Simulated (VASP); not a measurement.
# AlN in VASP: a series of runs, part 2 of 2

VASP 6.6.1. Earlier steps stand in the parts before.

### Step 3. Relaxation of cell and atoms, PBE+D4

INCAR reads:

```
ALGO = Normal ; EDIFF = 1E-7
EDIFFG = -0.001 ; ENCUT = 600
GGA = PE ; GGA_COMPAT = False
IBRION = 2 ; ISIF = 3
ISMEAR = 0 ; ISYM = 0
IVDW = 13 ; LASPH = True
LCHARG = False ; LREAL = False
LWAVE = False ; NELM = 120
NELMIN = 4 ; NSW = 80
PREC = Accurate ; SIGMA = 0.01
```

KPOINTS reads:

```
Automatic mesh
0
Gamma
  7 7 7
  0.5 0.5 0.5
```

POSCAR reads:

```
AlN
1.0
    0.0000000000      2.1839935600      2.1839935600
    2.1839935600      0.0000000000      2.1839935600
    2.1839935600      2.1839935600      0.0000000000
Al N
1 1
Direct
    0.0000000000      0.0000000000      0.0000000000
    0.7500000000      0.7500000000      0.7500000000
```

Potentials or basis: VASP PAW PBE potentials, release 64 (Al, N).

Launch:

```bash
> cat potpaw_PBE.64/Al/POTCAR potpaw_PBE.64/N/POTCAR > POTCAR
> mpirun -np 1 vasp_std > vasp.out
```

OUTCAR:

```text
EDIFF = 1E-7
   EDIFFG = -0.001
   ENCUT = 600
   GGA = PE
   IBRION = 2
   ISIF = 3
   ISMEAR = 0
   ISYM = 0
   IVDW = 13
   LASPH = True
   LREAL = False
   NELM = 120
   NELMIN = 4
   NSW = 80
   PREC = Accurate

 ion  position               nearest neighbor table
   1  0.000  0.000  0.000-   2 1.89   2 1.89   2 1.89   2 1.89
   2  0.750  0.750  0.750-   1 1.89   1 1.89   1 1.89   1 1.89

IMPORTANT INFORMATION: All symmetrisations will be switched off!
NOSYMM: (Re-)initialisation of all symmetry stuff for point group C_1.

----------------------------------------------------------------------------------------

                                     Primitive cell

  volume of cell :      20.8345

  direct lattice vectors                    reciprocal lattice vectors
     0.000000000  2.183993560  2.183993560    -0.228938404  0.228938404  0.228938404
     2.183993560  0.000000000  2.183993560     0.228938404 -0.228938404  0.228938404
     2.183993560  2.183993560  0.000000000     0.228938404  0.228938404 -0.228938404

  length of vectors
     3.088633313  3.088633313  3.088633313     0.396532948  0.396532948  0.396532948

  position of ions in fractional coordinates (direct lattice)
     0.000000000  0.000000000  0.000000000
     0.750000000  0.750000000  0.750000000

  ion indices of the primitive-cell ions
   primitive index   ion index
                 1           1
                 2           2

----------------------------------------------------------------------------------------

 KPOINTS: Automatic mesh

Automatic generation of k-mesh.
 Grid dimensions read from file:
 generate k-points for:    7    7    7

 Generating k-lattice:

  Cartesian coordinates                     Fractional coordinates (reciprocal lattice)
    -0.032705486  0.032705486  0.032705486     0.142857143  0.000000000  0.000000000
     0.032705486 -0.032705486  0.032705486     0.000000000  0.142857143  0.000000000
     0.032705486  0.032705486 -0.032705486     0.000000000  0.000000000  0.142857143

  Length of vectors
     0.056647564  0.056647564  0.056647564

  Shift w.r.t. Gamma in fractional coordinates (k-lattice)
     0.500000000  0.500000000  0.500000000

 Subroutine IBZKPT returns following result:
 ===========================================

 Found    688 irreducible k-points:

 Following reciprocal coordinates:
            Coordinates               Weight
  0.071429  0.071429  0.071429      2.000000
  0.071429  0.000000  0.000000      2.000000
  0.000000  0.000000 -0.071429      2.000000
  0.000000  0.071429  0.000000      2.000000
  0.214286  0.071429  0.071429      2.000000
  0.071429  0.214286  0.071429      2.000000
[... 16 lines left out ...]
  0.000000  0.285714 -0.071429      2.000000
  0.285714  0.000000 -0.071429      2.000000
 [... further k-points ...]
   k-points           NKPTS =    688   k-points in BZ     NKDIM =    688   number of bands    NBANDS=      8
   number of dos      NEDOS =    301   number of ions     NIONS =      2
   total plane-waves  NPLWV =  21952
   dimension x,y,z NGX =    28 NGY =   28 NGZ =   28
   dimension x,y,z NGXF=    56 NGYF=   56 NGZF=   56
   ions per type =               1   1
   NGX,Y,Z   is equivalent  to a cutoff of  15.07, 15.07, 15.07 a.u.
   NGXF,Y,Z  is equivalent  to a cutoff of  30.14, 30.14, 30.14 a.u.
 SYSTEM =  unknown system
   PREC   = accura    normal or accurate (medium, high low for compatibility)
   ISTART =      0    job   : 0-new  1-cont  2-samecut
   ICHARG =      2    charge: 1-file 2-atom 10-const
   ISPIN  =      1    spin polarized calculation?
   LNONCOLLINEAR =      F non collinear calculations
   LSORBIT =      F    spin-orbit coupling
   LASPH  =      T    aspherical Exc in radial PAW
   ENCUT  =  600.0 eV  44.10 Ry    6.64 a.u.   6.17  6.17  6.17*2*pi/ulx,y,z
   NELM   =    120;   NELMIN=  4; NELMDL= -5     # of ELM steps
   EDIFF  = 0.1E-06   stopping-criterion for ELM
   LREAL  =      F    real-space projection
   EDIFFG = -.1E-02   stopping-criterion for IOM
   NSW    =     80    number of steps for IOM
   IBRION =      2    ionic relax: 0-MD 1-quasi-New 2-CG
   NFREE  =      1    steps in history (QN), initial steepest desc. (CG)
   ISIF   =      3    stress and relaxation
   ISYM   =      0    0-nonsym 1-usesym 2-fastsym
   POTIM  = 0.5000    time-step for ionic-motion
   TEBEG  =    0.0;   TEEND  =   0.0 temperature during run
   PSTRESS=    0.0 pullay stress
   NELECT =       8.0000    total number of electrons
   NUPDOWN=      -1.0000    fix difference up-down
   EMIN   =  10.00;   EMAX   =-10.00  energy-range for DOS
   EFERMI =   0.00;   METHOD = LEGACY
   ISMEAR =     0;   SIGMA  =   0.01  broadening in eV -4-tet -1-fermi 0-gaus
   EFERMI_NEDOS =   21; number of points for ismear=-14 and -15
   IALGO  =     38    algorithm
   IMIX   =      4    mixing-type and parameters
     AMIX     =   0.40;   BMIX     =  1.00
     AMIX_MAG =   1.60;   BMIX_MAG =  1.00
  volume/ion in A,a.u.               =      10.42        70.30
  Fermi-wavevector in a.u.,A,eV,Ry     =   1.189899  2.248583 19.263943  1.415860
  Thomas-Fermi vector in A             =   2.325996
   LORBIT       =      0    0 simple, 1 ext, 2 COOP (PROOUT), +10 PAW based schemes
   GGA     = PE    functional components
   LHFCALC =     F    Hartree Fock is set to
   AEXX    =    0.0000 exact exchange contribution
   IVDW    =    13    specifies the selected vdW correction
   LEPSILON=     F    determine dielectric tensor
   LRPA    =     F    only Hartree local field effects (RPA)
 conjugate gradient relaxation of ions
 non-spin polarized calculation
 Gauss-broadening in eV      SIGMA  =   0.01
  energy-cutoff  :      600.00
  volume of cell :       20.83
 maximum number of plane-waves:       704
 NGX is ok and might be reduce to    28

--------------------------------------- Ionic step        1  -------------------------------------------

 number of electron       7.9999999 magnetization

 Free energy of the ion-electron system (eV)
  ---------------------------------------------------
  ext. energy  EPLUGINS =         0.00000000
  ---------------------------------------------------
  free energy    TOTEN  =       -14.84198494 eV

  energy without entropy =      -14.84198494  energy(sigma->0) =      -14.84198494

------------------------ aborting loop because EDIFF is reached ----------------------------------------

  DFT-D4 for vdW energy calculation

  Edisp (eV):   -0.61560

  FORCE on cell =-STRESS in cart. coord.  units (eV):
  Direction    XX          YY          ZZ          XY          YZ          ZX
  --------------------------------------------------------------------------------------
  -------------------------------------------------------------------------------------
  Total      -0.02774    -0.02774    -0.02774     0.00000     0.00000     0.00000
  in kB      -2.13316    -2.13314    -2.13313     0.00003     0.00002     0.00000
  external pressure =       -2.13 kB  Pullay stress =        0.00 kB
[... 101 lines left out ...]
  energy  without entropy=      -15.4576013281  energy(sigma->0) =      -15.45760133

--------------------------------------- Ionic step        4  -------------------------------------------

 number of electron       7.9999999 magnetization

 Free energy of the ion-electron system (eV)
  ---------------------------------------------------
  ext. energy  EPLUGINS =         0.00000000
  ---------------------------------------------------
  free energy    TOTEN  =       -14.84135313 eV

  energy without entropy =      -14.84135313  energy(sigma->0) =      -14.84135313

 E-fermi :   6.0075     XC(G=0): -10.9384

 val. band max:        5.9526170137   @ k =   0.0714   0.0000   0.0000
 cond. band min:       9.6043102310   @ k =   0.0000   0.5000   0.4286
 fundamental gap:      3.6516932173
 Fermi energy:         6.0075161639

 k-point     1 :       0.0714    0.0714    0.0714
  band No.  band energies     occupation
      1      -8.9327      2.00000
      2       5.5337      2.00000
      3       5.9526      2.00000
      4       5.9526      2.00000
      5      10.5551      0.00000
      6      18.3416      0.00000
      7      18.6291      0.00000
      8      18.6291      0.00000
[... 243 lines left out ...]
 k-point    24 :       0.2857    0.0000   -0.0714
  band No.  band energies     occupation
      1      -7.7231      2.00000
      2       1.8041      2.00000
      3       5.2628      2.00000
      4       5.7231      2.00000
      5      13.0656      0.00000
      6      16.2806      0.00000
      7      17.8661      0.00000
      8      17.9128      0.00000

 [... further k-points ...]

------------------------ aborting loop because EDIFF is reached ----------------------------------------

  DFT-D4 for vdW energy calculation

  Edisp (eV):   -0.61625

  FORCE on cell =-STRESS in cart. coord.  units (eV):
  Direction    XX          YY          ZZ          XY          YZ          ZX
  --------------------------------------------------------------------------------------
  -------------------------------------------------------------------------------------
  Total      -0.00010    -0.00010    -0.00010     0.00000     0.00000     0.00000
  in kB      -0.00789    -0.00789    -0.00789     0.00000     0.00001     0.00003
  external pressure =       -0.01 kB  Pullay stress =        0.00 kB
[... 17 lines left out ...]
  FREE ENERGIE OF THE ION-ELECTRON SYSTEM (eV)
  ---------------------------------------------------
  free  energy   TOTEN  =       -15.4576027229 eV

  energy  without entropy=      -15.4576027229  energy(sigma->0) =      -15.45760272

 reached required accuracy - stopping structural energy minimisation
```

CONTCAR:

```text
AlN
   1.00000000000000
     0.0000000097024070    2.1832215282602916    2.1832215321385600
     2.1832215154495018    0.0000000161209495    2.1832215256801666
     2.1832215240552313    2.1832215304476383    0.0000000075316621
  Al              N
     1     1
Direct
     0.0000000008056686    0.0000000000109300    0.9999999988617333
     0.7499999991943315    0.7499999999890700    0.7500000011382667

  0.00000000E+00  0.00000000E+00  0.00000000E+00
  0.00000000E+00  0.00000000E+00  0.00000000E+00
```

It took 5.1 min on 1 thread of Intel Xeon 8481C, shared host; peak memory 0.28 GiB.

Results:

- Free energy: -15.4576 eV
- Relaxed volume: 10.41 Å³/atom
- Relaxed cell: a = 3.088 Å, b = 3.088 Å, c = 3.088 Å, α = 60.00°, β = 60.00°, γ = 60.00°
- Space group after relaxing (to 0.1 Å): F-43m (No. 216)
- Energy gained by relaxing: 0.0 meV/atom
- Ionic steps: 4
- Pressure after relaxing: 0.0 GPa
- Band gap on the k mesh: 3.65 eV (least direct gap 4.60 eV)
- Dispersion energy per atom: -0.308 eV

Final structure:
```xyz
2
Lattice="0.0000 2.1832 2.1832 2.1832 0.0000 2.1832 2.1832 2.1832 0.0000" Properties=species:S:1:pos:R:3 pbc="T T T"
Al    2.1832    2.1832    0.0000
N     3.2748    3.2748    3.2748
```

Caveat: a shifted mesh leaves out Γ, where band edges can lie.

### Step 4. Single point, LDA

This run uses another cell than the first one, of 10.24 Å³/atom.

INCAR reads:

```
PREC = Accurate
ENCUT = 600
EDIFF = 1E-6
ISMEAR = 0
SIGMA = 0.01
LREAL = False
LASPH = True
NELM = 120
ALGO = Normal
ISIF = 2
LWAVE = False
LCHARG = True
LELF = True
LVHAR = True
ISYM = 0
NBANDS = 11
GGA_COMPAT = False
```

KPOINTS is that of step 3.

POSCAR reads:

```
AlN
1.0
   -0.0000824346      2.1711805373      2.1711805373
    2.1711805373     -0.0000824346      2.1711805373
    2.1711805373      2.1711805373     -0.0000824346
Al N
1 1
Direct
    0.0000064440      0.0000064440      0.0000064440
    0.7499935560      0.7499935560      0.7499935560
```

Potentials or basis: VASP PAW LDA potentials, release 64 (Al, N).

Launch:

```bash
> cat potpaw_LDA.64/Al/POTCAR potpaw_LDA.64/N/POTCAR > POTCAR
> mpirun -np 1 vasp_std > vasp.out
```

Run time: 66 s. Hardware: 1 thread of Intel Xeon 8481C, shared host; peak memory 0.17 GiB.

Results (log left out):

```yaml
Free_energy: -16.3761 eV
Pressure: 0.5 GPa
Band_gap_on_the_k_mesh: 3.57 eV (least direct gap 4.78 eV)
```

Levels at points of the mesh, in eV from the valence-band top:
```
           k point  band 1  band 2  band 3  band 4  band 5  band 6  band 7  band 8  band 9
(0.50, 0.50, 0.50)  -12.73   -5.96   -0.46   -0.46    7.46    9.91   11.10   11.10   18.00
```

Caveat: a shifted mesh leaves out Γ, where band edges can lie.

### Step 5. Overview

```tsv
task	level	potentials or basis	cell	gap on the mesh (eV)	pressure (GPa)
single point	PBE+D4	VASP PAW PBE potentials, release 64 (Al, N)	a = 3.089 Å, angles 60.0°, 2 atoms	3.65	-0.4
relaxation of cell and atoms	PBE+D4	VASP PAW PBE potentials, release 64 (Al, N)	relaxed from a = 3.089 Å, angles 60.0°, 2 atoms	3.65	0.0
single point	LDA	VASP PAW LDA potentials, release 64 (Al, N)	a = 3.071 Å, angles 60.0°, 2 atoms	3.57	0.5
```

Alike in all rows: no spin polarisation; k mesh 7 × 7 × 7, shifted; cutoff (eV) 600; smearing gaussian 0.01 eV.

Caveats: a shifted mesh leaves out Γ, where band edges can lie.

Total energies depend on the potentials used, so only differences within one code and one set of settings carry meaning.
